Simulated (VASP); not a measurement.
# RbNbTe2 (P-6m2) in VASP: a series of runs

The runs below take RbNbTe2 through relaxation of cell and atoms, relaxation of shape and atoms at fixed volume, single point, with PBE.

Program: VASP 6.6.1. These are calculated values, not measurements. Logs are shortened: lines on timing, memory, paths and dates and some standing lists are left out, and cuts for length are marked.

## (1) The cell of the first run

Symmetry: P-6m2, No. 187, hexagonal system. Conventional cell: a = 3.893 Å, b = 3.893 Å, c = 9.116 Å, α = 90.00°, β = 90.00°, γ = 120.00°. Within 4.7 Å of Rb (site symmetry -6m2) lie 6 Te at 3.60 Å and 6 Rb at 3.89 Å and 2 Nb at 4.56 Å. Within 3.7 Å of Nb (site symmetry -6m2) lie 6 Te at 2.84 Å. Within 3.7 Å of Te (site symmetry 3m) lie 3 Nb at 2.84 Å and 1 Te at 3.48 Å and 3 Rb at 3.60 Å.

## (2) Relaxation of cell and atoms, PBE

File INCAR:

```
SYSTEM = RbNbTe2
PREC     = Accurate       ! precision mode
ENCUT    = 600            ! plane-wave cutoff, eV
EDIFF    = 1E-6           ! SCF threshold, eV
ISMEAR   = 0              ! smearing method
SIGMA    = 0.02           ! smearing width, eV
LREAL    = .FALSE.        ! projectors in reciprocal space
LASPH    = .TRUE.         ! aspherical terms in the spheres
NELM     = 80             ! most SCF steps
ALGO     = Normal         ! electronic algorithm
ISIF     = 3              ! what is computed and relaxed
LWAVE    = .FALSE.        ! write WAVECAR
LCHARG   = .FALSE.        ! write CHGCAR
GGA      = PE             ! functional
IBRION   = 2              ! ionic algorithm
NSW      = 100            ! ionic steps
EDIFFG   = -0.01          ! ionic threshold
```

File KPOINTS:

```
Automatic mesh
0
G
  12 12 4
  0 0 0
```

File POSCAR:

```
RbNbTe2
1.0
    3.8931243000      0.0000000000      0.0000000000
   -1.9465622000      3.3715446000      0.0000000000
    0.0000000000      0.0000000000      9.1156520000
Rb Nb Te
1 1 2
Direct
    0.0000000000      0.0000000000      0.5000000000
    0.0000000000      0.0000000000      0.0000000000
    0.3333333000      0.6666667000      0.1909820000
    0.3333333000      0.6666667000      0.8090180000
```

Potentials or basis: VASP PAW PBE potentials, release 64 (Rb_sv, Nb_sv, Te).

Run with:

```bash
$ cat potpaw_PBE.64/Rb_sv/POTCAR potpaw_PBE.64/Nb_sv/POTCAR potpaw_PBE.64/Te/POTCAR > POTCAR
$ mpirun -np 1 vasp_std > vasp.out
```

OUTCAR:

```text
SYSTEM = RbNbTe2
   PREC = Accurate
   ENCUT = 600
   EDIFF = 1E-6
   ISMEAR = 0
   LREAL = .FALSE.
   LASPH = .TRUE.
   NELM = 80
   ISIF = 3
   GGA = PE
   IBRION = 2
   NSW = 100
   EDIFFG = -0.01

 ion  position               nearest neighbor table
   1  0.000  0.000  0.500-   3 3.60   4 3.60   3 3.60   4 3.60   3 3.60   4 3.60
   2  0.000  0.000  0.000-   3 2.84   4 2.84   3 2.84   4 2.84   3 2.84   4 2.84
   3  0.333  0.667  0.191-   2 2.84   2 2.84   2 2.84   4 3.48   1 3.60   1 3.60   1 3.60
   4  0.333  0.667  0.809-   2 2.84   2 2.84   2 2.84   3 3.48   1 3.60   1 3.60   1 3.60

  LATTYP: Found a hexagonal cell.
 ALAT       =     3.8931243000
 C/A-ratio  =     2.3414746865

  Lattice vectors:

 A1 = (   3.8931243000,   0.0000000000,   0.0000000000)
 A2 = (  -1.9465622000,   3.3715446000,   0.0000000000)
 A3 = (   0.0000000000,   0.0000000000,   9.1156520000)

Analysis of symmetry for initial positions (statically):
=====================================================================
 Subroutine PRICEL returns:
 Original cell was already a primitive cell.

 Routine SETGRP: Setting up the symmetry group for a
 hexagonal supercell.

 Subroutine GETGRP returns: Found 12 space group operations
 (whereof 12 operations were pure point group operations)
 out of a pool of 24 trial point group operations.

The static configuration has the point symmetry D_3h.

Analysis of symmetry for dynamics (positions and initial velocities):
=====================================================================
 Subroutine PRICEL returns:
 Original cell was already a primitive cell.

 Routine SETGRP: Setting up the symmetry group for a
 hexagonal supercell.

 Subroutine GETGRP returns: Found 12 space group operations
 (whereof 12 operations were pure point group operations)
 out of a pool of 24 trial point group operations.

The dynamic configuration has the point symmetry D_3h.

 Subroutine INISYM returns: Found 12 space group operations
 (whereof 12 operations are pure point group operations),
 and found     1 'primitive' translations

----------------------------------------------------------------------------------------

                                     Primitive cell

  volume of cell :     119.6506

  direct lattice vectors                    reciprocal lattice vectors
     3.893124300  0.000000000  0.000000000     0.256863106  0.148299985  0.000000000
    -1.946562200  3.371544600  0.000000000     0.000000000  0.296599962  0.000000000
     0.000000000  0.000000000  9.115652000     0.000000000  0.000000000  0.109701423

  length of vectors
     3.893124300  3.893124374  9.115652000     0.296599968  0.296599962  0.109701423

  position of ions in fractional coordinates (direct lattice)
     0.000000000  0.000000000  0.500000000
     0.000000000  0.000000000  0.000000000
     0.333333300  0.666666700  0.190982000
     0.333333300  0.666666700  0.809018000

  ion indices of the primitive-cell ions
   primitive index   ion index
                 1           1
                 2           2
                 3           3
                 4           4

----------------------------------------------------------------------------------------

 KPOINTS: Automatic mesh

Automatic generation of k-mesh.
 Grid dimensions read from file:
 generate k-points for:   12   12    4

 Generating k-lattice:

  Cartesian coordinates                     Fractional coordinates (reciprocal lattice)
     0.021405259  0.012358332  0.000000000     0.083333333  0.000000000  0.000000000
     0.000000000  0.024716663  0.000000000     0.000000000  0.083333333  0.000000000
     0.000000000  0.000000000  0.027425356     0.000000000  0.000000000  0.250000000

  Length of vectors
     0.024716664  0.024716663  0.027425356

  Shift w.r.t. Gamma in fractional coordinates (k-lattice)
     0.000000000  0.000000000  0.000000000

 Subroutine IBZKPT returns following result:
 ===========================================

 Found     57 irreducible k-points:

 Following reciprocal coordinates:
            Coordinates               Weight
  0.000000  0.000000  0.000000      1.000000
  0.083333  0.000000  0.000000      6.000000
  0.166667  0.000000  0.000000      6.000000
  0.250000  0.000000  0.000000      6.000000
  0.333333  0.000000  0.000000      6.000000
  0.416667  0.000000  0.000000      6.000000
[... 16 lines left out ...]
  0.250000  0.000000  0.250000     12.000000
  0.333333  0.000000  0.250000     12.000000
 [... further k-points ...]
   k-points           NKPTS =     57   k-points in BZ     NKDIM =     57   number of bands    NBANDS=     21
   number of dos      NEDOS =    301   number of ions     NIONS =      4
   total plane-waves  NPLWV =  81920
   dimension x,y,z NGX =    32 NGY =   32 NGZ =   80
   dimension x,y,z NGXF=    64 NGYF=   64 NGZF=  160
   ions per type =               1   1   2
   NGX,Y,Z   is equivalent  to a cutoff of  13.66, 13.66, 14.59 a.u.
   NGXF,Y,Z  is equivalent  to a cutoff of  27.33, 27.33, 29.18 a.u.
 SYSTEM =  RbNbTe2
   PREC   = accura    normal or accurate (medium, high low for compatibility)
   ISTART =      0    job   : 0-new  1-cont  2-samecut
   ICHARG =      2    charge: 1-file 2-atom 10-const
   ISPIN  =      1    spin polarized calculation?
   LNONCOLLINEAR =      F non collinear calculations
   LSORBIT =      F    spin-orbit coupling
   LASPH  =      T    aspherical Exc in radial PAW
   ENCUT  =  600.0 eV  44.10 Ry    6.64 a.u.   7.78  7.78 18.21*2*pi/ulx,y,z
   NELM   =     80;   NELMIN=  2; NELMDL= -5     # of ELM steps
   EDIFF  = 0.1E-05   stopping-criterion for ELM
   LREAL  =      F    real-space projection
   EDIFFG = -.1E-01   stopping-criterion for IOM
   NSW    =    100    number of steps for IOM
   IBRION =      2    ionic relax: 0-MD 1-quasi-New 2-CG
   NFREE  =      1    steps in history (QN), initial steepest desc. (CG)
   ISIF   =      3    stress and relaxation
   ISYM   =      2    0-nonsym 1-usesym 2-fastsym
   POTIM  = 0.5000    time-step for ionic-motion
   TEBEG  =    0.0;   TEEND  =   0.0 temperature during run
   PSTRESS=    0.0 pullay stress
   NELECT =      34.0000    total number of electrons
   NUPDOWN=      -1.0000    fix difference up-down
   EMIN   =  10.00;   EMAX   =-10.00  energy-range for DOS
   EFERMI =   0.00;   METHOD = LEGACY
   ISMEAR =     0;   SIGMA  =   0.02  broadening in eV -4-tet -1-fermi 0-gaus
   EFERMI_NEDOS =   21; number of points for ismear=-14 and -15
   IALGO  =     38    algorithm
   IMIX   =      4    mixing-type and parameters
     AMIX     =   0.40;   BMIX     =  1.00
     AMIX_MAG =   1.60;   BMIX_MAG =  1.00
  volume/ion in A,a.u.               =      29.91       201.86
  Fermi-wavevector in a.u.,A,eV,Ry     =   1.076290  2.033894 15.761005  1.158401
  Thomas-Fermi vector in A             =   2.212171
   LORBIT       =      0    0 simple, 1 ext, 2 COOP (PROOUT), +10 PAW based schemes
   GGA     = PE    functional components
   LHFCALC =     F    Hartree Fock is set to
   AEXX    =    0.0000 exact exchange contribution
   IVDW    =     0    specifies the selected vdW correction
   LEPSILON=     F    determine dielectric tensor
   LRPA    =     F    only Hartree local field effects (RPA)
 conjugate gradient relaxation of ions
 non-spin polarized calculation
 Gauss-broadening in eV      SIGMA  =   0.02
  energy-cutoff  :      600.00
  volume of cell :      119.65
 maximum number of plane-waves:      4016
 NGX is ok and might be reduce to    32

--------------------------------------- Ionic step        1  -------------------------------------------

 number of electron      34.0000000 magnetization

 Free energy of the ion-electron system (eV)
  ---------------------------------------------------
  ext. energy  EPLUGINS =         0.00000000
  ---------------------------------------------------
  free energy    TOTEN  =       -19.88129502 eV

  energy without entropy =      -19.88129502  energy(sigma->0) =      -19.88129502

------------------------ aborting loop because EDIFF is reached ----------------------------------------

  FORCE on cell =-STRESS in cart. coord.  units (eV):
  Direction    XX          YY          ZZ          XY          YZ          ZX
  --------------------------------------------------------------------------------------
  -------------------------------------------------------------------------------------
  Total       -0.0271357     -0.0271357     -0.0156683      0.0000000      0.0000000      0.0000000
  in kB       -0.3633594     -0.3633595     -0.2098063      0.0000000      0.0000000      0.0000000
  external PRESSURE =      -0.3121751 kB  Pullay stress =       0.0000000 kB
[... 61 lines left out ...]
  energy  without entropy=      -19.8813127744  energy(sigma->0) =      -19.88131277

--------------------------------------- Ionic step        3  -------------------------------------------

 number of electron      33.9999999 magnetization

 Free energy of the ion-electron system (eV)
  ---------------------------------------------------
  ext. energy  EPLUGINS =         0.00000000
  ---------------------------------------------------
  free energy    TOTEN  =       -19.88131499 eV

  energy without entropy =      -19.88131499  energy(sigma->0) =      -19.88131499

 E-fermi :   6.4714     XC(G=0):  -9.3851

 val. band max:        6.3386150893   @ k =   0.0000   0.0000   0.5000
 cond. band min:       6.9389865032   @ k =   0.1667   0.0833   0.0000
 fundamental gap:      0.6003714139
 Fermi energy:         6.4713614851

 k-point     1 :       0.0000    0.0000    0.0000
  band No.  band energies     occupation
      1     -49.0891      2.00000
      2     -25.1390      2.00000
      3     -25.1390      2.00000
      4     -25.1308      2.00000
      5     -22.2996      2.00000
      6      -6.6851      2.00000
[... 550 lines left out ...]
      5     -22.2420      2.00000
      6      -6.7794      2.00000
[... 13 lines left out ...]
     20       8.0341      0.00000
     21       8.9515      0.00000

 [... further k-points ...]

------------------------ aborting loop because EDIFF is reached ----------------------------------------

  FORCE on cell =-STRESS in cart. coord.  units (eV):
  Direction    XX          YY          ZZ          XY          YZ          ZX
  --------------------------------------------------------------------------------------
  -------------------------------------------------------------------------------------
  Total        0.0122276      0.0122276      0.0367931     -0.0000000      0.0000000     -0.0000000
  in kB        0.1638372      0.1638372      0.4929906     -0.0000000      0.0000000     -0.0000000
  external PRESSURE =       0.2735550 kB  Pullay stress =       0.0000000 kB
[... 19 lines left out ...]
  FREE ENERGIE OF THE ION-ELECTRON SYSTEM (eV)
  ---------------------------------------------------
  free  energy   TOTEN  =       -19.8813149858 eV

  energy  without entropy=      -19.8813149858  energy(sigma->0) =      -19.88131499

 reached required accuracy - stopping structural energy minimisation
```

It took 8.8 min on 1 thread of Intel Xeon 8259CL, shared host; peak memory 0.43 GiB.

Results:

| Item | Value |
| --- | --- |
| Free energy | -19.8813 eV |
| Relaxed volume | 29.89 Å³/atom |
| Relaxed cell | a = 3.892 Å, b = 3.892 Å, c = 9.114 Å, α = 90.00°, β = 90.00°, γ = 120.00° |
| Space group after relaxing (to 0.1 Å) | P-6m2 (No. 187) |
| Energy gained by relaxing | 0.0 meV/atom |
| Ionic steps | 3 |
| Pressure after relaxing | 0.0 GPa |
| Largest force after relaxing | 0.004 eV/Å |
| Band gap on the k mesh | 0.60 eV (least direct gap 0.76 eV) |

Forces on the atoms (eV/Å):
```
Rb   0.000  0.000  0.000
Nb   0.000  0.000  0.000
Te   0.000  0.000 -0.004
Te   0.000  0.000  0.004
```

Final structure:
```
CELL_PARAMETERS angstrom
3.89216 0.00000 0.00000
-1.94608 3.37071 0.00000
0.00000 0.00000 9.11435
ATOMIC_POSITIONS crystal
Rb 0.00000 0.00000 0.50000
Nb 0.00000 0.00000 0.00000
Te 0.33333 0.66667 0.19092
Te 0.33333 0.66667 0.80908
```

Levels at points of the mesh, in eV from the valence-band top:
```csv
k point,band 13,band 14,band 15,band 16,band 17,band 18,band 19,band 20,band 21
"(0.00, 0.00, 0.00)",-2.29,-1.76,-1.46,-1.46,-0.79,1.34,1.80,1.80,2.01
"(0.50, 0.00, 0.00)",-4.05,-2.75,-2.33,-1.64,-0.85,1.09,1.18,1.51,2.58
"(0.00, 0.00, 0.50)",-2.29,-2.29,-1.46,-1.46,0.00,1.40,1.72,1.72,2.05
"(0.50, 0.00, 0.50)",-4.03,-2.71,-2.12,-1.71,-0.86,1.16,1.25,1.39,2.53
```

Caveat: spin-orbit coupling is left out, which moves the levels of the heavy elements. A k mesh can miss the band edges.

## (3) Relaxation of shape and atoms at fixed volume, PBE (30.81 Å³/atom)

This run uses another cell than the first one, of 30.81 Å³/atom.

INCAR: that of step 2 with these lines changed.

```diff
@@ -8,5 +8,5 @@
 LASPH    = .TRUE.         ! aspherical terms in the spheres
-NELM     = 80             ! most SCF steps
+NELM     = 100            ! most SCF steps
 ALGO     = Normal         ! electronic algorithm
-ISIF     = 3              ! what is computed and relaxed
+ISIF     = 4              ! what is computed and relaxed
 LWAVE    = .FALSE.        ! write WAVECAR
@@ -15,3 +15,3 @@
 IBRION   = 2              ! ionic algorithm
-NSW      = 100            ! ionic steps
+NSW      = 50             ! ionic steps
 EDIFFG   = -0.01          ! ionic threshold
```

KPOINTS is that of step 2.

File POSCAR:

```
RbNbTe2
1.0
    3.9316726248      0.0000000292      0.0000000000
   -1.9658363377      3.4049283579      0.0000000000
    0.0000000000      0.0000000000      9.2059118502
Rb Nb Te
1 1 2
Direct
    0.0000000000      0.0000000000      0.5000000000
    0.0000000000      0.0000000000      0.0000000000
    0.3333333333      0.6666666667      0.1909820000
    0.3333333333      0.6666666667      0.8090180000
```

Potentials or basis: VASP PAW PBE potentials, release 64 (Rb_sv, Nb_sv, Te).

Run with:

```bash
$ cat potpaw_PBE.64/Rb_sv/POTCAR potpaw_PBE.64/Nb_sv/POTCAR potpaw_PBE.64/Te/POTCAR > POTCAR
$ mpirun -np 1 vasp_std > vasp.out
```

Run time: 13 min. Hardware: 1 thread of Intel Xeon 8259CL, shared host; peak memory 0.43 GiB.

Results (log left out):

```yaml
Free_energy: -19.8685 eV
Energy_gained_by_relaxing: 1.4 meV/atom
Ionic_steps: 5
Pressure_after_relaxing: -1.1 GPa
Band_gap_on_the_k_mesh: 0.52 eV (least direct gap 0.71 eV)
```

The path:
| step | energy change (eV) | largest force (eV/Å) | pressure (GPa) | volume (Å³) |
| --- | --- | --- | --- | --- |
| 1 | 0.0000 | 0.2532 | -1.60 | 123.24 |
| 2 | -0.0047 | 0.0859 | -1.30 | 123.24 |
| 3 | -0.0050 | 0.0335 | -1.20 | 123.24 |
| 4 | -0.0055 | 0.0201 | -1.17 | 123.24 |
| 5 | -0.0057 | 0.0007 | -1.14 | 123.24 |

Final structure:
```
Rb Nb Te
1.0
     3.93153    0.00000    0.00000
    -1.96576    3.40480    0.00000
     0.00000    0.00000    9.20660
Rb Nb Te
1 1 2
Direct
  0.00000 0.00000 0.50000
  0.00000 0.00000 0.00000
  0.33333 0.66667 0.18854
  0.33333 0.66667 0.81146
```

Levels at points of the mesh, in eV from the valence-band top:
| k point | band 14 | band 15 | band 16 | band 17 | band 18 | band 19 | band 20 | band 21 |
| --- | --- | --- | --- | --- | --- | --- | --- | --- |
| (0.00, 0.00, 0.00) | -1.77 | -1.51 | -1.51 | -0.80 | 1.21 | 1.71 | 1.71 | 1.94 |
| (0.50, 0.00, 0.00) | -2.75 | -2.27 | -1.72 | -0.84 | 1.07 | 1.09 | 1.38 | 2.45 |
| (0.00, 0.00, 0.50) | -2.34 | -1.51 | -1.51 | 0.00 | 1.30 | 1.65 | 1.65 | 1.97 |
| (0.50, 0.00, 0.50) | -2.72 | -2.09 | -1.78 | -0.85 | 1.07 | 1.20 | 1.29 | 2.46 |

Caveat: spin-orbit coupling is left out, which moves the levels of the heavy elements.

## (4) Relaxation of shape and atoms at fixed volume, PBE (26.32 Å³/atom)

This run uses another cell than the first one, of 26.32 Å³/atom.

File INCAR:

```
SYSTEM = RbNbTe2
PREC = Accurate
ENCUT = 600
EDIFF = 1E-6
ISMEAR = 0
SIGMA = 0.02
LREAL = .FALSE.
LASPH = .TRUE.
NELM = 60
ALGO = Normal
ISIF = 4
LWAVE = .FALSE.
LCHARG = .FALSE.
GGA = PE
IBRION = 2
NSW = 50
EDIFFG = -0.01
```

File KPOINTS:

```
regular mesh
0
G
  12 12 4
  0 0 0
```

File POSCAR:

```
RbNbTe2
1.0
    3.7190371206      0.0000000275      0.0000000000
   -1.8595185842      3.2207806103      0.0000000000
    0.0000000000      0.0000000000      8.7903452027
Rb Nb Te
1 1 2
Direct
    0.0000000000      0.0000000000      0.5000000000
    0.0000000000      0.0000000000      0.0000000000
    0.3333333333      0.6666666667      0.1975807624
    0.3333333333      0.6666666667      0.8024192376
```

Run with:

```bash
$ cat potpaw_PBE.64/Rb_sv/POTCAR potpaw_PBE.64/Nb_sv/POTCAR potpaw_PBE.64/Te/POTCAR > POTCAR
$ mpirun -np 1 vasp_std > vasp.out
```

It took 15 min on 1 thread of Intel Xeon 8259CL, shared host; peak memory 0.36 GiB.

The run converged. Its results:

| Item | Value |
| --- | --- |
| Free energy | -19.6005 eV |
| Energy gained by relaxing | 1.6 meV/atom |
| Ionic steps | 6 |
| Pressure after relaxing | 7.0 GPa |
| Largest force after relaxing | 0.007 eV/Å |
| Band gap on the k mesh | 0.75 eV (least direct gap 1.07 eV) |

Forces in eV/Å, atoms in the order of the input:
```
Rb   0.000  0.000  0.000
Nb   0.000  0.000  0.000
Te   0.000  0.000 -0.007
Te   0.000  0.000  0.007
```

The path:
| step | energy change (eV) | largest force (eV/Å) | pressure (GPa) | volume (Å³) |
| --- | --- | --- | --- | --- |
| 1 | 0.0000 | 0.2909 | 7.63 | 105.29 |
| 2 | -0.0063 | 0.0386 | 7.07 | 105.29 |
| 3 | -0.0063 | 0.0174 | 7.02 | 105.29 |
| 4 | -0.0063 | 0.0117 | 7.01 | 105.29 |
| 5 | -0.0064 | 0.0036 | 7.01 | 105.29 |
| 6 | -0.0064 | 0.0071 | 7.00 | 105.29 |

Final structure:
```cif
data_structure
_symmetry_space_group_name_H-M 'P 1'
_symmetry_Int_Tables_number 1
_cell_length_a 3.7109
_cell_length_b 3.7109
_cell_length_c 8.8287
_cell_angle_alpha 90.000
_cell_angle_beta 90.000
_cell_angle_gamma 120.000
_cell_volume 105.29
loop_
_atom_site_label
_atom_site_type_symbol
_atom_site_fract_x
_atom_site_fract_y
_atom_site_fract_z
_atom_site_occupancy
Rb1 Rb 0.00000 0.00000 0.50000 1
Nb1 Nb 0.00000 0.00000 0.00000 1
Te1 Te 0.33333 0.66667 0.19958 1
Te2 Te 0.33333 0.66667 0.80042 1
```

Levels at points of the mesh, in eV from the valence-band top:
```
           k point  band 15  band 16  band 17  band 18  band 19  band 20
(0.00, 0.00, 0.00)    -1.23    -1.23    -0.95     1.68     2.17     2.17
(0.50, 0.00, 0.00)    -2.68    -1.32    -0.96     1.06     1.61     2.08
(0.00, 0.00, 0.50)    -1.22    -1.22    -0.11     1.57     2.04     2.04
(0.50, 0.00, 0.50)    -2.31    -1.45    -1.01     1.25     1.58     1.75
```

Caveat: spin-orbit coupling is left out, which moves the levels of the heavy elements. A k mesh can miss the band edges.

(Part 1 of 2 ends here.)
